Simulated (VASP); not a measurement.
Runs of VASP 6.6.1 on PtS2. The structure is that of space group P-3m1 (No. 164), or close to it. The cells are those of the table. 

```tsv
cell	gap on the mesh (eV)	pressure (GPa)	largest force (eV/Å)
atoms relaxed from a = 3.702, b = 3.702, c = 6.822 Å, angles 90.0, 90.0, 120.0°, 3 atoms	1.43	-3.6	0.01
atoms relaxed from a = 3.702, b = 3.702, c = 6.334 Å, angles 90.0, 90.0, 120.0°, 3 atoms	1.31	-3.9	0.01
atoms relaxed from a = 3.577, b = 3.577, c = 6.334 Å, angles 90.0, 90.0, 120.0°, 3 atoms	1.52	-0.1	-
atoms relaxed from a = 3.702, b = 3.702, c = 6.497 Å, angles 90.0, 90.0, 120.0°, 3 atoms	(a)	-3.8	0.01
atoms relaxed from a = 3.702, b = 3.702, c = 6.172 Å, angles 90.0, 90.0, 120.0°, 3 atoms	(c)	-3.9	-
atoms relaxed from a = 3.451, b = 3.451, c = 6.822 Å, angles 90.0, 90.0, 120.0°, 3 atoms	(b)	3.9	-
atoms relaxed from a = 3.827, b = 3.827, c = 6.172 Å, angles 90.0, 90.0, 120.0°, 3 atoms	1.10	-6.8	-
atoms relaxed from a = 3.577, b = 3.577, c = 6.659 Å, angles 90.0, 90.0, 120.0°, 3 atoms	1.62	-0.2	-
```

Alike in all rows: task relaxation of the atoms; level PBE; potentials or basis VASP PAW PBE potentials, release 64 (Pt, S); no spin polarisation; k mesh 9 × 9 × 4; cutoff (eV) 520; smearing gaussian 0.05 eV.

Q: Fill in the values left out.

A: (a) 1.35; (b) 1.65; (c) 1.26.

Caveats: spin-orbit coupling is left out, which moves the levels of the heavy elements; this functional lacks dispersion, which binds layers or chains, so the pressure and a relaxed spacing across them are unreliable.

A k mesh can miss the band edges, and the runs leave out spin-orbit coupling on Pt.

Run times: 8 timed runs behind this (PBE relaxation; inputs of 3 atoms) took 76 s to 2.4 min of wall time each (median 1.8 min), on one MPI rank of various Intel Xeon processors. Launch command: `mpirun -np 1 vasp_std > vasp.out`. The hosts were shared with other jobs, which can slow a run.
